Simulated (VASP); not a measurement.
# Rh (Fm-3m) in VASP: further runs

The runs below take Rh through relaxation of cell and atoms, with PBE.

Program: VASP 6.6.1. These are calculated values, not measurements. Logs are shortened: lines on timing, memory, paths and dates and some standing lists are left out, and cuts for length are marked.

## (1) The cell of the first run

The structure is cubic, space group Fm-3m (No. 225). Conventional cell: a = 3.806 Å, b = 3.806 Å, c = 3.806 Å, α = 90.00°, β = 90.00°, γ = 90.00°. Within 3.5 Å of Rh (site symmetry m-3m) lie 12 Rh at 2.69 Å.

## (2) Relaxation of cell and atoms, PBE

INCAR

```
SYSTEM = Rh
PREC     = Accurate       ! precision mode
ENCUT    = 600            ! plane-wave cutoff, eV
EDIFF    = 1E-7           ! SCF threshold, eV
ISMEAR   = 0              ! smearing method
SIGMA    = 0.1            ! smearing width, eV
LREAL    = .False.        ! projectors in reciprocal space
LASPH    = .True.         ! aspherical terms in the spheres
NELM     = 100            ! most SCF steps
ALGO     = Fast           ! electronic algorithm
ISIF     = 3              ! what is computed and relaxed
LWAVE    = .False.        ! write WAVECAR
LCHARG   = .False.        ! write CHGCAR
GGA      = PE             ! functional
IBRION   = 2              ! ionic algorithm
NSW      = 100            ! ionic steps
EDIFFG   = -0.002         ! ionic threshold
```

KPOINTS

```
regular mesh
0
Gamma
  18 18 18
  0 0 0
```

POSCAR

```
Rh
1.0
    0.0000000000      1.9029860900      1.9029860900
    1.9029860900      0.0000000000      1.9029860900
    1.9029860900      1.9029860900      0.0000000000
Rh
1
Direct
    0.0000000000      0.0000000000      0.0000000000
```

Potentials or basis: VASP PAW PBE potentials, release 64 (Rh_pv).

The run is started by

```bash
cat potpaw_PBE.64/Rh_pv/POTCAR > POTCAR
mpirun -np 1 vasp_std > vasp.out
```

OUTCAR:

```text
SYSTEM = Rh
   PREC = Accurate
   ENCUT = 600
   EDIFF = 1E-7
   ISMEAR = 0
   LREAL = .False.
   LASPH = .True.
   NELM = 100
   ISIF = 3
   GGA = PE
   IBRION = 2
   NSW = 100
   EDIFFG = -0.002

 ion  position               nearest neighbor table
   1  0.000  0.000  0.000-

  LATTYP: Found a face centered cubic cell.
 ALAT       =     3.8059721800

  Lattice vectors:

 A1 = (   0.0000000000,   1.9029860900,   1.9029860900)
 A2 = (   1.9029860900,   0.0000000000,   1.9029860900)
 A3 = (   1.9029860900,   1.9029860900,   0.0000000000)

Analysis of symmetry for initial positions (statically):
=====================================================================
 Subroutine PRICEL returns:
 Original cell was already a primitive cell.

 Routine SETGRP: Setting up the symmetry group for a
 face centered cubic supercell.

 Subroutine GETGRP returns: Found 48 space group operations
 (whereof 48 operations were pure point group operations)
 out of a pool of 48 trial point group operations.

The static configuration has the point symmetry O_h .

Analysis of symmetry for dynamics (positions and initial velocities):
=====================================================================
 Subroutine PRICEL returns:
 Original cell was already a primitive cell.

 Routine SETGRP: Setting up the symmetry group for a
 face centered cubic supercell.

 Subroutine GETGRP returns: Found 48 space group operations
 (whereof 48 operations were pure point group operations)
 out of a pool of 48 trial point group operations.

The dynamic configuration has the point symmetry O_h .

 Subroutine INISYM returns: Found 48 space group operations
 (whereof 48 operations are pure point group operations),
 and found     1 'primitive' translations

----------------------------------------------------------------------------------------

                                     Primitive cell

  volume of cell :      13.7828

  direct lattice vectors                    reciprocal lattice vectors
     0.000000000  1.902986090  1.902986090    -0.262744958  0.262744958  0.262744958
     1.902986090  0.000000000  1.902986090     0.262744958 -0.262744958  0.262744958
     1.902986090  1.902986090  0.000000000     0.262744958  0.262744958 -0.262744958

  length of vectors
     2.691228737  2.691228737  2.691228737     0.455087616  0.455087616  0.455087616

  position of ions in fractional coordinates (direct lattice)
[... 91 lines left out ...]
   EFERMI =   0.00;   METHOD = LEGACY
   ISMEAR =     0;   SIGMA  =   0.10  broadening in eV -4-tet -1-fermi 0-gaus
   EFERMI_NEDOS =   21; number of points for ismear=-14 and -15
   IALGO  =     68    algorithm
   IMIX   =      4    mixing-type and parameters
     AMIX     =   0.40;   BMIX     =  1.00
     AMIX_MAG =   1.60;   BMIX_MAG =  1.00
  volume/ion in A,a.u.               =      13.78        93.01
  Fermi-wavevector in a.u.,A,eV,Ry     =   1.683939  3.182183 38.581359  2.835650
  Thomas-Fermi vector in A             =   2.767050
   LORBIT       =      0    0 simple, 1 ext, 2 COOP (PROOUT), +10 PAW based schemes
   GGA     = PE    functional components
   LHFCALC =     F    Hartree Fock is set to
   AEXX    =    0.0000 exact exchange contribution
   IVDW    =     0    specifies the selected vdW correction
   LEPSILON=     F    determine dielectric tensor
   LRPA    =     F    only Hartree local field effects (RPA)
 conjugate gradient relaxation of ions
 non-spin polarized calculation
 RMM-DIIS sequential band-by-band and
 Gauss-broadening in eV      SIGMA  =   0.10
  energy-cutoff  :      600.00
  volume of cell :       13.78
 maximum number of plane-waves:       474
 NGX is ok and might be reduce to    24

--------------------------------------- Ionic step        1  -------------------------------------------

 number of electron      15.0000002 magnetization

 Free energy of the ion-electron system (eV)
  ---------------------------------------------------
  ext. energy  EPLUGINS =         0.00000000
  ---------------------------------------------------
  free energy    TOTEN  =        -7.25755885 eV

  energy without entropy =       -7.25063082  energy(sigma->0) =       -7.25409484

------------------------ aborting loop because EDIFF is reached ----------------------------------------

  FORCE on cell =-STRESS in cart. coord.  units (eV):
  Direction    XX          YY          ZZ          XY          YZ          ZX
  --------------------------------------------------------------------------------------
  -------------------------------------------------------------------------------------
  Total        0.4306869      0.4306869      0.4306869      0.0000000      0.0000000      0.0000000
  in kB       50.0651327     50.0651327     50.0651327      0.0000000      0.0000000      0.0000000
  external PRESSURE =      50.0651327 kB  Pullay stress =       0.0000000 kB
[... 92 lines left out ...]
--------------------------------------- Ionic step        4  -------------------------------------------

 number of electron      15.0000000 magnetization

 Free energy of the ion-electron system (eV)
  ---------------------------------------------------
  ext. energy  EPLUGINS =         0.00000000
  ---------------------------------------------------
  free energy    TOTEN  =        -7.26146184 eV

  energy without entropy =       -7.25430353  energy(sigma->0) =       -7.25788269

 E-fermi :  11.5267     XC(G=0): -13.8981

 val. band max:       11.5265163860   @ k =   0.5000   0.3889   0.0556
 cond. band min:      11.5346651802   @ k =  -0.4444   0.3333   0.1667
 fundamental gap:      0.0081487942
 Fermi energy:        11.5267213252

 k-point     1 :       0.0000    0.0000    0.0000
  band No.  band energies     occupation
      1     -34.8251      2.00000
      2     -34.8251      2.00000
      3     -34.8251      2.00000
      4       3.7194      2.00000
      5       8.5417      2.00000
      6       8.5417      2.00000
      7       8.5417      2.00000
      8      10.5586      2.00000
      9      10.5586      2.00000
     10      27.5343      0.00000
     11      32.8765      0.00000
[... 309 lines left out ...]
 k-point    24 :      -0.2222    0.0556    0.0000
  band No.  band energies     occupation
      1     -35.1534      2.00000
      2     -34.8924      2.00000
      3     -34.8628      2.00000
      4       5.5289      2.00000
      5       8.2084      2.00000
      6       8.9215      2.00000
      7       8.9725      2.00000
      8      10.3767      2.00000
      9      11.0343      2.00000
     10      26.8369      0.00000
     11      29.1464      0.00000

 [... further k-points ...]
[... 5 lines left out ...]
  --------------------------------------------------------------------------------------
  -------------------------------------------------------------------------------------
  Total        0.0008476      0.0008476      0.0008476     -0.0000000     -0.0000000      0.0000000
  in kB        0.0967371      0.0967371      0.0967371     -0.0000000     -0.0000000      0.0000000
  external PRESSURE =       0.0967371 kB  Pullay stress =       0.0000000 kB
[... 16 lines left out ...]
  FREE ENERGIE OF THE ION-ELECTRON SYSTEM (eV)
  ---------------------------------------------------
  free  energy   TOTEN  =        -7.2614618434 eV

  energy  without entropy=       -7.2543035300  energy(sigma->0) =       -7.25788269

 reached required accuracy - stopping structural energy minimisation
```

Wall time 42 s (1 thread of Intel Xeon 6975P-C (Granite Rapids), shared host); peak memory 0.17 GiB.

What came out:

```yaml
Free_energy: -7.2615 eV
Relaxed_volume: 14.04 Å³/atom
Relaxed_cell: a = 2.708 Å, b = 2.708 Å, c = 2.708 Å, α = 60.00°, β = 60.00°, γ = 60.00°
Space_group_after_relaxing_to_0.1_Å: Fm-3m (No. 225)
Energy_gained_by_relaxing: 3.9 meV/atom
Ionic_steps: 4
Pressure_after_relaxing: 0.0 GPa
Band_gap_on_the_k_mesh: zero (an odd number of electrons rules out a gap without spin polarisation)
```

The path:
| step | energy change (eV) | largest force (eV/Å) | pressure (GPa) | volume (Å³) |
| --- | --- | --- | --- | --- |
| 1 | 0.0000 | 0.0000 | 5.01 | 13.78 |
| 2 | 0.0163 | 0.0000 | -10.01 | 14.66 |
| 3 | -0.0039 | 0.0000 | -0.07 | 14.04 |
| 4 | -0.0039 | 0.0000 | 0.01 | 14.04 |

Final structure:
```
Rh
1.0
     0.00000    1.91468    1.91468
     1.91468    0.00000    1.91468
     1.91468    1.91468    0.00000
Rh
1
Direct
  0.00000 0.00000 0.00000
```

Levels at points of the mesh, in eV from the Fermi level:
```csv
k point,band 3,band 4,band 5,band 6,band 7,band 8,band 9,band 10,band 11
"(0.00, 0.00, 0.00)",-46.35,-7.81,-2.99,-2.99,-2.99,-0.97,-0.97,16.01,21.35
"(0.50, 0.00, 0.00)",-46.45,-5.95,-3.06,-3.06,0.54,0.54,0.75,8.43,15.50
"(0.50, 0.50, 0.00)",-46.60,-6.12,-5.76,0.51,0.94,0.94,3.24,12.01,13.20
```

## (3) Relaxation of cell and atoms, PBE

This run uses another cell than the first one, of 14.05 Å³/atom.

INCAR

```
SYSTEM = Rh
PREC = Accurate
ENCUT = 600
EDIFF = 1E-6
ISMEAR = -1
SIGMA = 0.15
LREAL = .FALSE.
LASPH = .TRUE.
NELM = 80
ALGO = Fast
ISIF = 3
LWAVE = .FALSE.
LCHARG = .FALSE.
GGA = PE
IBRION = 2
NSW = 80
EDIFFG = -0.001
```

KPOINTS

```
regular mesh
0
G
  18 18 18
  0 0 0
```

POSCAR

```
Rh
1.0
    0.0000000000      1.9150547755      1.9150547755
    1.9150547755      0.0000000000      1.9150547755
    1.9150547755      1.9150547755      0.0000000000
Rh
1
Direct
    0.0000000000      0.0000000000      0.0000000000
```

Potentials or basis: VASP PAW PBE potentials, release 64 (Rh_pv).

The run is started by

```bash
cat potpaw_PBE.64/Rh_pv/POTCAR > POTCAR
mpirun -np 1 vasp_std > vasp.out
```

Run time: 46 s. Hardware: 1 thread of Intel Xeon 6975P-C (Granite Rapids), shared host; peak memory 0.17 GiB.

Results (log left out):

```
Free energy                           : -7.3107 eV
Relaxed volume                        : 14.10 Å³/atom
Relaxed cell                          : a = 2.711 Å, b = 2.711 Å, c = 2.711 Å, α = 60.00°, β = 60.00°, γ = 60.00°
Space group after relaxing (to 0.1 Å) : Fm-3m (No. 225)
Energy gained by relaxing             : 0.1 meV/atom
Ionic steps                           : 9
Pressure after relaxing               : 0.0 GPa
Band gap on the k mesh                : zero (an odd number of electrons rules out a gap without spin polarisation)
```

The path:
```tsv
step	energy change (eV)	largest force (eV/Å)	pressure (GPa)	volume (Å³)
1	0.0000	0.0000	1.11	14.05
2	0.0011	0.0000	-2.68	14.24
3	-0.0001	0.0000	0.03	14.10
4	-0.0001	0.0000	-0.10	14.10
5	-0.0001	0.0000	0.17	14.09
6	-0.0001	0.0000	0.01	14.09
7	-0.0001	0.0000	0.03	14.10
8	-0.0001	0.0000	-0.07	14.10
9	-0.0001	0.0000	0.00	14.10
```

Final structure:
```
Rh
1.0
     0.00000    1.91730    1.91730
     1.91730    0.00000    1.91730
     1.91730    1.91730    0.00000
Rh
1
Direct
  0.00000 0.00000 0.00000
```

Levels at points of the mesh, in eV from the Fermi level:
| k point | band 5 | band 6 | band 7 | band 8 | band 9 | band 10 |
| --- | --- | --- | --- | --- | --- | --- |
| (0.00, 0.00, 0.00) | -2.94 | -2.94 | -2.94 | -0.93 | -0.93 | 16.03 |
| (0.50, 0.00, 0.00) | -3.01 | -3.01 | 0.57 | 0.57 | 0.78 | 8.41 |
| (0.50, 0.50, 0.00) | -5.70 | 0.54 | 0.97 | 0.97 | 3.25 | 11.98 |
